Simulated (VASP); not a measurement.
Wanted: the native input for a VASP 6.6.1 run.

| Item | Value |
| --- | --- |
| Task | molecular dynamics |
| Functional | PBE |
| Potentials or basis | VASP PAW PBE potentials, release 64 (Ge_d, Ba_sv, P, Au) |
| Cutoff | 520 eV |
| k mesh | 2 × 3 × 3 |
| Occupations | fermi-dirac, width 0.05 eV |
| Spin | no spin polarisation |
| Dipole correction | no |
| Further INCAR settings | ALGO = Normal; EDIFF = 1e-05; NBANDS = 73; ISYM = 0; IBRION = 0; POTIM = 0.5; NSW = 20 |

The structure of BaGeP2Au8 lies in POSCAR:

```
BaGeP2Au8
1.0
    8.2041380000     -0.2599990000      0.1748950000
   -0.3429810000      5.1671670000     -0.4080040000
   -0.6232950000     -0.5292120000      6.1888190000
Ge Ba P Au
1 1 2 8
Direct
    0.1282130000      0.0053230000      0.8713830000
    0.8209730000      0.1274440000      0.1434330000
    0.4749530000      0.9547450000      0.2735940000
    0.5742850000      0.3083950000      0.5581560000
    0.8503400000      0.0534190000      0.6416560000
    0.9839970000      0.5440990000      0.7282950000
    0.7063080000      0.6486590000      0.3803280000
    0.2896950000      0.4579020000      0.0217750000
    0.2542350000      0.7788770000      0.5154270000
    0.6091090000      0.5409000000      0.9505930000
    0.5227170000      0.9551400000      0.7781980000
    0.0314370000      0.6750630000      0.1766810000
```

The input as run:

INCAR

```
SYSTEM = BaGeP2Au8
  PREC = Accurate
  ENCUT = 520
  EDIFF = 1E-5
  ISMEAR = -1
  SIGMA = 0.05
  LREAL = .False.
  LASPH = .True.
  NELM = 60
  ALGO = Normal
  ISIF = 2
  LWAVE = .False.
  LCHARG = .False.
  GGA = PE
  NBANDS = 73
  IBRION = 0
  NSW = 20
  POTIM = 0.5
  TEBEG = 1200.0
  TEEND = 1200.0
  ISYM = 0
  NELMIN = 4
  RANDOM_SEED = 275692 0 0
  MDALGO = 2
  SMASS = 0
  KPAR = 4
```

KPOINTS

```
Automatic mesh
0
Gamma
  2 3 3
  0 0 0
```

Potentials or basis: VASP PAW PBE potentials, release 64 (Ge_d, Ba_sv, P, Au).

Launch:

```console
$ cat potpaw_PBE.64/Ge_d/POTCAR potpaw_PBE.64/Ba_sv/POTCAR potpaw_PBE.64/P/POTCAR potpaw_PBE.64/Au/POTCAR > POTCAR
$ mpirun -np 4 vasp_std > vasp.out
```

It took 8.9 min on 4 MPI ranks on Intel(R) Xeon(R) Platinum 8259CL CPU @ 2.50GHz (Skylake/Cascade Lake), on a shared host, peak memory 0.67 GiB a rank.
